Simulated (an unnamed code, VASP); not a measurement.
# NbAs: VASP beside the unnamed code

```xyz
4
Lattice="-1.7486 1.7486 5.9169 1.7486 -1.7486 5.9169 1.7486 1.7486 -5.9169" Properties=species:S:1:pos:R:3 pbc="T T T"
Nb    0.0000    0.0000    8.8753
Nb    0.0000    1.7486    0.0000
As    0.0000    0.0000    1.9644
As    0.0000    1.7486    4.9228
```

Change from the starting cell: volume scaled by 1.04, PAW files.

Alike in both runs: task electric field gradients; functional LDA; k mesh 15 × 15 × 15; occupations fermi-dirac, width 0.08 eV; no spin polarisation.

```csv
,VASP,unnamed code
version,VASP 6.6.1,unnamed code
potentials or method,"VASP PAW LDA potentials, release 64 (Nb_sv, As)","PAW with the unnamed code's default frozen-core files, scalar-relativistic"
plane-wave cutoff (eV),520,420
valence electrons in the cell,36,56
```

```tsv
	VASP	unnamed code	unnamed code less VASP
pressure (GPa)	-11.1	-11.3	-0.26
traceless stress, the component that is largest in VASP (GPa)	1.38	1.43	+0.049
rms of the force components (eV/Å)	0.132	0.130	-0.0019
size of Vzz on the site where it differs most (V/Å²)	16.5	21.3	+4.77
```

LDA's correlation is that of Perdew and Zunger in VASP and of Perdew and Wang (1992) in the unnamed code. Atom by atom the forces differ by 0.002 eV/Å (rms over components). VASP's potentials hold 36 valence electrons a cell and the unnamed code's 56, so a difference there can come from the potentials and not from the codes.

Run times:

- unnamed code: 84 s of wall time on 1 thread of an Intel Xeon Platinum 8259CL (Skylake/Cascade Lake), started by `dft run input.yaml --threads 1 --pin off --max-ram 4096MiB --backend cpu --events-out ev --progress --plain --runs-dir out`.

Each time is that of a single run on a shared host, so it is rough. A run may also have computed things that aren't shown. The unnamed code was a development build. These times show the scale of the cost.
